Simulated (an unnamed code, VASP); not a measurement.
**ScAl2 in VASP and in the unnamed code**

File INCAR:

```
SYSTEM = ScAl2
ALGO = Fast
EDIFF = 1E-7
ENCUT = 520
GGA = PE
ISIF = 2
ISMEAR = 0
LASPH = .TRUE.
LCHARG = .FALSE.
LREAL = .FALSE.
LWAVE = .FALSE.
NBANDS = 26
NELM = 80
PREC = Accurate
SIGMA = 0.1
```

Contents of KPOINTS:

```
k-points
0
G
  6 6 2
  0 0 0
```

File POSCAR:

```
ScAl2
1.0
    2.8924682500      0.0000000000      0.0000000000
   -1.4462341300      2.5049509900      0.0000000000
    0.0000000000      0.0000000000     13.7173929000
Sc Al
2 4
Direct
    0.6666666700      0.3333333300      0.8333333300
    0.6666666700      0.3333333300      0.1666666700
    0.3333333300      0.6666666700      0.6666666700
    0.3333333300      0.6666666700      0.0000000000
    0.3333333300      0.6666666700      0.3333333300
    0.6666666700      0.3333333300      0.5000000000
```

Input for the unnamed code:

```yaml
crystal:
  lattice:
    - [2.89246825, 0.0, 0.0]
    - [-1.44623413, 2.50495099, 0.0]
    - [0.0, 0.0, 13.7173929]
  atoms:
    - { symbol: Sc, position: [0.66666667, 0.33333333, 0.83333333] }
    - { symbol: Sc, position: [0.66666667, 0.33333333, 0.16666667] }
    - { symbol: Al, position: [0.33333333, 0.66666667, 0.66666667] }
    - { symbol: Al, position: [0.33333333, 0.66666667, 0.0] }
    - { symbol: Al, position: [0.33333333, 0.66666667, 0.33333333] }
    - { symbol: Al, position: [0.66666667, 0.33333333, 0.5] }
basis:
  ecutwfc: 420
kpoints:
  mp_grid: { grid: [6, 6, 2] }
hamiltonian:
  xc: pbe
scf:
  occupations: { method: gaussian, width: 0.1 }
  lower_state_search: "off"
output:
  forces: true
  stress: true
  eigenvalues: true
```

Alike in both runs: task single point; functional PBE; k mesh 6 × 6 × 2; occupations gaussian, width 0.1 eV; no spin polarisation.

```csv
,VASP,unnamed code
version,VASP 6.6.1,unnamed code
potentials or method,"VASP PAW PBE potentials, release 64 (Sc_sv, Al), cutoff 520 eV","scalar-relativistic, plane waves, PAW"
valence electrons in the cell,34,34
```

|  | VASP | unnamed code | unnamed code less VASP |
| --- | --- | --- | --- |
| gap on the k mesh at the Fermi level (eV) | none | none | - |
| pressure (GPa) | 13.6 | 13.6 | -0.06 |
| traceless stress, the component that is largest in VASP (GPa) | 1.50 | 1.48 | -0.024 |
| rms of the force components (eV/Å) | 0.247 | 0.243 | -0.0040 |

Atom by atom the forces differ by 0.005 eV/Å (rms over components). A gap of «none» marks a metal or a gap that the smearing closes.

The k mesh is coarse, so the values compare programs but aren't converged.

Cost of the runs:

|  | VASP | unnamed code |
| --- | --- | --- |
| wall time | not given | 1.8 s |
| run on | 1 core | 1 thread |
| processor | Intel Xeon 8259CL | Intel Xeon 6975P-C (Granite Rapids) |
| launch command | `mpirun -np 1 vasp_std > vasp.out` | `dft run input.yaml --threads 1 --pin off --max-ram 2560MiB --backend cpu --events-out ev --progress --plain --runs-dir out` |

Each time is that of a single run on a host shared with other jobs, which can slow it. A time includes anything else that the run computed. The unnamed code was a development build. These times show the scale of the cost.
